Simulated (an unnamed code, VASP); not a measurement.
## One calculation of GeSO, two programs

INCAR

```
  PREC = Accurate
  ENCUT = 520
  EDIFF = 1E-7
  ISMEAR = 0
  SIGMA = 0.01
  LREAL = F
  LASPH = T
  NELM = 100
  ALGO = Normal
  ISIF = 2
  LWAVE = F
  LCHARG = F
  LDIPOL = T
  IDIPOL = 3
  DIPOL = 0.5 0.5 0.314
  NBANDS = 20
```

File KPOINTS:

```
Automatic mesh
0
Gamma
  12 12 1
```

Contents of POSCAR:

```
GeSO
1.0
    3.1581354640      0.0000000000      0.0000000000
   -1.5790677320      2.7350255404      0.0000000000
    0.0000000000      0.0000000000     28.6526853976
Ge O S
1 1 1
Direct
    0.0000000000      0.0000000000      0.3200238476
    0.3333333333      0.6666666667      0.3516694159
    0.6666666667      0.3333333333      0.2706267887
```

Input for the unnamed code:

```yaml
crystal:
  lattice:
    - [3.158135464, 0.0, 0.0]
    - [-1.579067732, 2.7350255404, 0.0]
    - [0.0, 0.0, 28.6526853976]
  atoms:
    - { symbol: Ge, position: [0.0, 0.0, 0.3200238476] }
    - { symbol: O, position: [0.3333333333, 0.6666666667, 0.3516694159] }
    - { symbol: S, position: [0.6666666667, 0.3333333333, 0.2706267887] }
  periodic: [true, true, false]
kpoints:
  mp_grid: { grid: [12, 12, 1] }
  band_path:
    path: [[0.0, 0.0, 0.0], [0.5, 0.0, 0.0], [0.3333333333, 0.3333333333, 0.0]]
    npoints: 1
hamiltonian:
  xc: lda
scf:
  occupations: { method: fixed }
  n_extra_bands: 4
output:
  forces: true
  stress: true
  eigenvalues: true
```

Alike in both runs: task single point; functional LDA; k mesh 12 × 12 × 1; no spin polarisation.

|  | VASP | unnamed code |
| --- | --- | --- |
| version | VASP 6.6.1 | unnamed code |
| potentials or method | VASP PAW LDA potentials, release 64 (Ge_d, O, S) | plane waves, PAW |
| plane-wave cutoff (eV) | 520 | 420 |
| occupations | gaussian, width 0.01 eV | fixed |
| valence electrons in the cell | 26 | 26 |

|  | VASP | unnamed code | unnamed code less VASP |
| --- | --- | --- | --- |
| gap on the k mesh at the Fermi level (eV) | 0.54 | 0.55 | +0.002 |
| rms of the force components (eV/Å) | 0.044 | 0.065 | +0.0211 |

LDA's correlation is that of Perdew and Zunger in VASP and of Perdew and Wang (1992) in the unnamed code. Atom by atom the forces differ by 0.026 eV/Å (rms over components).

Cost of the runs:

|  | unnamed code | VASP |
| --- | --- | --- |
| wall time | 2.9 s | not given |
| run on | 4 threads | 1 core |
| processor | Arm Neoverse V2 | Intel Xeon Platinum 8259CL (Skylake/Cascade Lake) |
| launch command | `dft run input.yaml --threads 4 --pin off --max-ram 5529MiB --backend cpu --events-out ev --progress --plain --runs-dir out` | `mpirun -np 1 vasp_std > vasp.out` |

Each run was timed once on a shared host, so it is rough. A time includes anything else that the run computed. The unnamed code was a development build. These times show the scale of the cost.
